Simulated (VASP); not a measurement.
# TmI4 (Pm-3m) in VASP: single point with PBE

Aim: the single point of TmI4 with PBE.

Everything below comes from runs of VASP 6.6.1. Logs are shortened: lines on timing, memory, paths and dates and some standing lists are left out, and cuts for length are marked.

**1. The cell of the first run**

It takes space group Pm-3m (No. 221, cubic). The conventional cell has a = 6.257 Å, b = 6.257 Å, c = 6.257 Å, α = 90.00°, β = 90.00°, γ = 90.00°. Within 5.8 Å of Tm (site symmetry m-3m) lie 20 I at 4.42 to 5.42 Å. Within 4.1 Å of I (site symmetry 4/mmm) lie 2 I at 3.13 Å. Within 4.1 Å of I (site symmetry m-3m) lie 6 I at 3.13 Å.

The cell was generated, and may not be a known phase.

**2. Single point, PBE**

Input file INCAR:

```
  ALGO = Normal
  EDIFF = 1E-6
  ENCUT = 500
  GGA = PE
  GGA_COMPAT = F
  ISIF = 2
  ISMEAR = 0
  LASPH = T
  LCHARG = T
  LELF = T
  LMAXMIX = 6
  LREAL = F
  LVHAR = T
  LWAVE = F
  NBANDS = 26
  NELM = 200
  PREC = Accurate
  SIGMA = 0.2
```

Input file KPOINTS:

```
k-points
0
Gamma
  3 3 3
```

Input file POSCAR:

```
TmI4
1.0
    6.2566419500      0.0000000000      0.0000000000
    0.0000000000      6.2566419500      0.0000000000
    0.0000000000      0.0000000000      6.2566419500
Tm I
1 4
Direct
    0.5000000000      0.5000000000      0.5000000000
    0.5000000000      0.0000000000      0.0000000000
    0.0000000000      0.5000000000      0.0000000000
    0.0000000000      0.0000000000      0.5000000000
    0.0000000000      0.0000000000      0.0000000000
```

Potentials or basis: VASP PAW PBE potentials, release 64 (Tm_3, I), 4f in core.

Run with:

```console
$ cat potpaw_PBE.64/Tm_3/POTCAR potpaw_PBE.64/I/POTCAR > POTCAR
$ mpirun -np 1 vasp_std > vasp.out
```

OUTCAR:

```text
EDIFF = 1E-6
   ENCUT = 500
   GGA = PE
   ISIF = 2
   ISMEAR = 0
   LASPH = T
   LREAL = F
   NELM = 200
   PREC = Accurate

 ion  position               nearest neighbor table
   1  0.500  0.500  0.500-
   2  0.500  0.000  0.000-   5 3.13   5 3.13
   3  0.000  0.500  0.000-   5 3.13   5 3.13
   4  0.000  0.000  0.500-   5 3.13   5 3.13
   5  0.000  0.000  0.000-   2 3.13   3 3.13   4 3.13   4 3.13   3 3.13   2 3.13

  LATTYP: Found a simple cubic cell.
 ALAT       =     6.2566419500

  Lattice vectors:

 A1 = (   6.2566419500,   0.0000000000,   0.0000000000)
 A2 = (   0.0000000000,   6.2566419500,   0.0000000000)
 A3 = (   0.0000000000,   0.0000000000,   6.2566419500)

Analysis of symmetry for initial positions (statically):
=====================================================================
 Subroutine PRICEL returns:
 Original cell was already a primitive cell.

 Routine SETGRP: Setting up the symmetry group for a
 simple cubic supercell.

 Subroutine GETGRP returns: Found 48 space group operations
 (whereof 48 operations were pure point group operations)
 out of a pool of 48 trial point group operations.

The static configuration has the point symmetry O_h .

Analysis of symmetry for dynamics (positions and initial velocities):
=====================================================================
 Subroutine PRICEL returns:
 Original cell was already a primitive cell.

 Routine SETGRP: Setting up the symmetry group for a
 simple cubic supercell.

 Subroutine GETGRP returns: Found 48 space group operations
 (whereof 48 operations were pure point group operations)
 out of a pool of 48 trial point group operations.

The dynamic configuration has the point symmetry O_h .

 Subroutine INISYM returns: Found 48 space group operations
 (whereof 48 operations are pure point group operations),
 and found     1 'primitive' translations

----------------------------------------------------------------------------------------

                                     Primitive cell

  volume of cell :     244.9198

  direct lattice vectors                    reciprocal lattice vectors
     6.256641950  0.000000000  0.000000000     0.159830147  0.000000000  0.000000000
     0.000000000  6.256641950  0.000000000     0.000000000  0.159830147  0.000000000
     0.000000000  0.000000000  6.256641950     0.000000000  0.000000000  0.159830147

  length of vectors
     6.256641950  6.256641950  6.256641950     0.159830147  0.159830147  0.159830147

  position of ions in fractional coordinates (direct lattice)
     0.500000000  0.500000000  0.500000000
     0.500000000  0.000000000  0.000000000
     0.000000000  0.500000000  0.000000000
     0.000000000  0.000000000  0.500000000
     0.000000000  0.000000000  0.000000000

  ion indices of the primitive-cell ions
   primitive index   ion index
                 1           1
                 2           2
                 3           3
                 4           4
                 5           5

----------------------------------------------------------------------------------------

 KPOINTS: k-points

Automatic generation of k-mesh.
 Grid dimensions read from file:
 generate k-points for:    3    3    3

 Generating k-lattice:

  Cartesian coordinates                     Fractional coordinates (reciprocal lattice)
     0.053276716  0.000000000  0.000000000     0.333333333  0.000000000  0.000000000
     0.000000000  0.053276716  0.000000000     0.000000000  0.333333333  0.000000000
     0.000000000  0.000000000  0.053276716     0.000000000  0.000000000  0.333333333

  Length of vectors
     0.053276716  0.053276716  0.053276716

  Shift w.r.t. Gamma in fractional coordinates (k-lattice)
     0.000000000  0.000000000  0.000000000

 Subroutine IBZKPT returns following result:
 ===========================================

 Found      4 irreducible k-points:

 Following reciprocal coordinates:
            Coordinates               Weight
  0.000000  0.000000  0.000000      1.000000
  0.333333  0.000000  0.000000      6.000000
  0.333333  0.333333  0.000000     12.000000
  0.333333  0.333333  0.333333      8.000000
   k-points           NKPTS =      4   k-points in BZ     NKDIM =      4   number of bands    NBANDS=     26
   number of dos      NEDOS =    301   number of ions     NIONS =      5
   total plane-waves  NPLWV = 110592
   dimension x,y,z NGX =    48 NGY =   48 NGZ =   48
   dimension x,y,z NGXF=    96 NGYF=   96 NGZF=   96
   ions per type =               1   4
   NGX,Y,Z   is equivalent  to a cutoff of  12.75, 12.75, 12.75 a.u.
   NGXF,Y,Z  is equivalent  to a cutoff of  25.51, 25.51, 25.51 a.u.
 SYSTEM =  unknown system
   PREC   = accura    normal or accurate (medium, high low for compatibility)
   ISTART =      0    job   : 0-new  1-cont  2-samecut
   ICHARG =      2    charge: 1-file 2-atom 10-const
   ISPIN  =      1    spin polarized calculation?
   LNONCOLLINEAR =      F non collinear calculations
   LSORBIT =      F    spin-orbit coupling
   LASPH  =      T    aspherical Exc in radial PAW
   ENCUT  =  500.0 eV  36.75 Ry    6.06 a.u.  11.41 11.41 11.41*2*pi/ulx,y,z
   NELM   =    200;   NELMIN=  2; NELMDL= -5     # of ELM steps
   EDIFF  = 0.1E-05   stopping-criterion for ELM
   LREAL  =      F    real-space projection
   EDIFFG = 0.1E-04   stopping-criterion for IOM
   NSW    =      0    number of steps for IOM
   IBRION =     -1    ionic relax: 0-MD 1-quasi-New 2-CG
   NFREE  =      0    steps in history (QN), initial steepest desc. (CG)
   ISIF   =      2    stress and relaxation
   ISYM   =      2    0-nonsym 1-usesym 2-fastsym
   POTIM  = 0.5000    time-step for ionic-motion
   TEBEG  =    0.0;   TEEND  =   0.0 temperature during run
   PSTRESS=    0.0 pullay stress
   NELECT =      37.0000    total number of electrons
   NUPDOWN=      -1.0000    fix difference up-down
   EMIN   =  10.00;   EMAX   =-10.00  energy-range for DOS
   EFERMI =   0.00;   METHOD = LEGACY
   ISMEAR =     0;   SIGMA  =   0.20  broadening in eV -4-tet -1-fermi 0-gaus
   EFERMI_NEDOS =   21; number of points for ismear=-14 and -15
   IALGO  =     38    algorithm
   IMIX   =      4    mixing-type and parameters
     AMIX     =   0.40;   BMIX     =  1.00
     AMIX_MAG =   1.60;   BMIX_MAG =  1.00
  volume/ion in A,a.u.               =      48.98       330.56
  Fermi-wavevector in a.u.,A,eV,Ry     =   0.871902  1.647655 10.343316  0.760212
  Thomas-Fermi vector in A             =   1.991075
   LORBIT       =      0    0 simple, 1 ext, 2 COOP (PROOUT), +10 PAW based schemes
   GGA     = PE    functional components
   LHFCALC =     F    Hartree Fock is set to
   AEXX    =    0.0000 exact exchange contribution
   IVDW    =     0    specifies the selected vdW correction
   LEPSILON=     F    determine dielectric tensor
   LRPA    =     F    only Hartree local field effects (RPA)
 non-spin polarized calculation
 Gauss-broadening in eV      SIGMA  =   0.20
  energy-cutoff  :      500.00
  volume of cell :      244.92
 maximum number of plane-waves:      6236
 NGX is ok and might be reduce to    48
   NGX = 23   NGY = 23   NGZ = 23

 number of electron      36.9999997 magnetization

 Free energy of the ion-electron system (eV)
  ---------------------------------------------------
  ext. energy  EPLUGINS =         0.00000000
  ---------------------------------------------------
  free energy    TOTEN  =        -8.64603625 eV

  energy without entropy =       -8.53949485  energy(sigma->0) =       -8.59276555

 E-fermi :   2.1432     XC(G=0):  -7.5795

 val. band max:        1.9257572288   @ k =   0.3333   0.3333   0.3333
 cond. band min:       2.1834339788   @ k =   0.3333   0.3333   0.0000
 fundamental gap:      0.2576767500
 Fermi energy:         2.1432157221

 k-point     1 :       0.0000    0.0000    0.0000
  band No.  band energies     occupation
      1     -26.7586      2.00000
      2     -26.7586      2.00000
      3     -26.7586      2.00000
      4     -11.5464      2.00000
      5      -9.8035      2.00000
      6      -9.8035      2.00000
      7      -8.7736      2.00000
      8      -2.7370      2.00000
      9      -2.7370      2.00000
     10      -2.7370      2.00000
     11       0.3483      2.00000
     12       0.3483      2.00000
     13       0.3483      2.00000
     14       0.4190      2.00000
     15       0.4190      2.00000
     16       0.4190      2.00000
     17       1.0129      2.00000
     18       2.6304      0.00057
     19       2.6304      0.00057
     20       2.7521      0.00002
     21       2.7521      0.00002
     22       2.7521      0.00002
     23       4.1640      0.00000
     24       4.1640      0.00000
     25       4.1640      0.00000
     26       6.8334      0.00000

 k-point     2 :       0.3333    0.0000    0.0000
  band No.  band energies     occupation
      1     -26.7586      2.00000
      2     -26.7586      2.00000
      3     -26.7586      2.00000
      4     -11.4077      2.00000
      5      -9.9481      2.00000
      6      -9.8011      2.00000
      7      -8.9801      2.00000
      8      -2.6719      2.00000
      9      -2.6719      2.00000
     10      -1.5537      2.00000
     11      -0.1567      2.00000
     12       0.1530      2.00000
     13       0.1530      2.00000
     14       0.2208      2.00000
     15       0.3336      2.00000
     16       0.3336      2.00000
     17       1.7802      1.98973
     18       2.2381      0.50218
     19       2.7730      0.00001
     20       2.8035      0.00000
     21       2.9310      0.00000
     22       3.0216      0.00000
     23       3.0216      0.00000
     24       4.1724      0.00000
     25       4.1724      0.00000
     26       5.0155      0.00000

 k-point     3 :       0.3333    0.3333    0.0000
  band No.  band energies     occupation
      1     -26.7586      2.00000
      2     -26.7586      2.00000
      3     -26.7586      2.00000
      4     -11.2483      2.00000
      5      -9.9598      2.00000
      6      -9.9134      2.00000
      7      -9.2236      2.00000
      8      -2.6024      2.00000
      9      -1.4428      2.00000
     10      -1.4396      2.00000
     11      -0.7339      2.00000
     12       0.1094      2.00000
     13       0.1095      2.00000
     14       0.1480      2.00000
     15       0.2421      2.00000
     16       0.7568      2.00000
     17       1.8775      1.93977
     18       1.8956      1.91998
     19       2.1834      0.77611
     20       2.8999      0.00000
     21       2.9671      0.00000
     22       3.0087      0.00000
     23       3.0403      0.00000
     24       3.0575      0.00000
     25       4.1534      0.00000
     26       5.2115      0.00000

 k-point     4 :       0.3333    0.3333    0.3333
  band No.  band energies     occupation
      1     -26.7586      2.00000
      2     -26.7586      2.00000
      3     -26.7586      2.00000
      4     -11.0551      2.00000
      5      -9.9571      2.00000
      6      -9.9571      2.00000
      7      -9.5824      2.00000
      8      -1.3361      2.00000
      9      -1.3361      2.00000
     10      -1.3139      2.00000
     11      -0.6137      2.00000
     12      -0.5090      2.00000
     13      -0.5090      2.00000
     14       0.7255      2.00000
     15       0.7255      2.00000
     16       0.8260      2.00000
     17       1.7300      1.99652
     18       1.8453      1.96485
     19       1.8453      1.96485
     20       1.9258      1.87587
     21       2.8413      0.00000
     22       2.8413      0.00000
     23       2.9591      0.00000
     24       3.0490      0.00000
     25       3.0490      0.00000
     26       5.2745      0.00000

------------------------ aborting loop because EDIFF is reached ----------------------------------------

  FORCE on cell =-STRESS in cart. coord.  units (eV):
  Direction    XX          YY          ZZ          XY          YZ          ZX
  --------------------------------------------------------------------------------------
  -------------------------------------------------------------------------------------
  Total       -0.0870351     -0.0870351     -0.0870351     -0.0000000      0.0000000     -0.0000000
  in kB       -0.5693521     -0.5693521     -0.5693521     -0.0000000      0.0000000     -0.0000000
  external PRESSURE =      -0.5693521 kB  Pullay stress =       0.0000000 kB

 VOLUME and BASIS-vectors are now :
 -----------------------------------------------------------------------------
  energy-cutoff  :      500.00
  volume of cell :      244.92
      direct lattice vectors                 reciprocal lattice vectors
     6.256641950  0.000000000  0.000000000     0.159830147  0.000000000  0.000000000
     0.000000000  6.256641950  0.000000000     0.000000000  0.159830147  0.000000000
     0.000000000  0.000000000  6.256641950     0.000000000  0.000000000  0.159830147

 POSITION                                       TOTAL-FORCE (eV/Angst)
 -----------------------------------------------------------------------------------
      3.12832      3.12832      3.12832         0.000000      0.000000      0.000000
      3.12832      0.00000      0.00000         0.000000      0.000000      0.000000
      0.00000      3.12832      0.00000         0.000000      0.000000      0.000000
      0.00000      0.00000      3.12832         0.000000      0.000000      0.000000
      0.00000      0.00000      0.00000         0.000000      0.000000      0.000000
 -----------------------------------------------------------------------------------
    total drift:                                0.000000     -0.000000      0.000000

  FREE ENERGIE OF THE ION-ELECTRON SYSTEM (eV)
  ---------------------------------------------------
  free  energy   TOTEN  =        -8.6460362540 eV

  energy  without entropy=       -8.5394948494  energy(sigma->0) =       -8.59276555
```

It took 36 s on 1 thread of AMD EPYC 9R45 (Zen 5), shared host; peak memory 0.28 GiB.

Results:

| Item | Value |
| --- | --- |
| Free energy | -8.6460 eV |
| Pressure | -0.1 GPa |
| Band gap on the k mesh | zero (an odd number of electrons rules out a gap without spin polarisation) |

Caveat: spin-orbit coupling is left out, which moves the levels of the heavy elements; the 4f electrons are frozen in the core, so they carry no moment and show no levels; an odd number of electrons without spin polarisation forces a metal; a magnetic or distorted state may lie lower; the run has no spin polarisation. Spin polarisation is off, so any magnetic state and its effect on volume and gap are missing.

The gap in the log of VASP goes by the Fermi energy; the results here count the filled bands.